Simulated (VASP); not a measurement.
Wanted: the native input for a VASP 6.6.1 run.

- Task: single point
- Functional: PBE
- Dispersion: D3(BJ)
- Potentials or basis: VASP PAW PBE potentials, release 64 (Al, As)
- Cutoff: 400 eV
- k mesh: 9 × 9 × 1
- Occupations: gaussian, width 0.05 eV
- Spin: no spin polarisation
- Dipole correction: yes
- Further INCAR settings: ALGO = Normal; EDIFF = 1e-06; NBANDS = 16; NELMDL = -8

The structure of AlAs lies in POSCAR:

```
AlAs
1.0
    4.0381638297      0.0000000000      0.0000000000
   -2.0190819148      3.4971524611      0.0000000000
    0.0000000000      0.0000000000     18.4172773816
Al As
2 2
Direct
    0.3333333333      0.6666666667      0.2692384215
    0.8888888889      0.7777777778      0.5178440431
    0.6666666667      0.3333333333      0.2443357890
    0.5555555556      1.1111111111      0.4929414105
```

This cell differs from its parent crystal: layers slid over each other.

The input as run:

INCAR

```
SYSTEM = AlAs
PREC = Accurate ; ENCUT = 400
EDIFF = 1E-6 ; ISMEAR = 0
SIGMA = 0.05 ; LREAL = .False.
LASPH = .True. ; NELM = 120
ALGO = Normal ; ISIF = 2
LWAVE = .False. ; LCHARG = .True.
LDIPOL = .True. ; IDIPOL = 3
DIPOL = 0.5 0.5 0.381 ; GGA = PE
IVDW = 12 ; LELF = .True.
LVHAR = .True. ; LVACPOTAV = .True.
NBANDS = 16 ; GGA_COMPAT = .False.
NELMDL = -8
```

KPOINTS

```
Automatic mesh
0
Gamma
  9 9 1
  0 0 0
```

Potentials or basis: VASP PAW PBE potentials, release 64 (Al, As).

The run is started by

```console
$ cat potpaw_PBE.64/Al/POTCAR potpaw_PBE.64/As/POTCAR > POTCAR
$ mpirun -np 1 vasp_std > vasp.out
```

It gave:

- Largest force: 0.090 eV/Å
- Band gap on the k mesh: 0.94 eV (least direct gap 1.27 eV)
- Dispersion energy per atom: -0.168 eV

Caveat: the cell differs from its parent crystal (layers slid over each other).

It used 100 s of CPU time on 1 thread of Intel(R) Xeon(R) Processor (Emerald Rapids) (shared host).
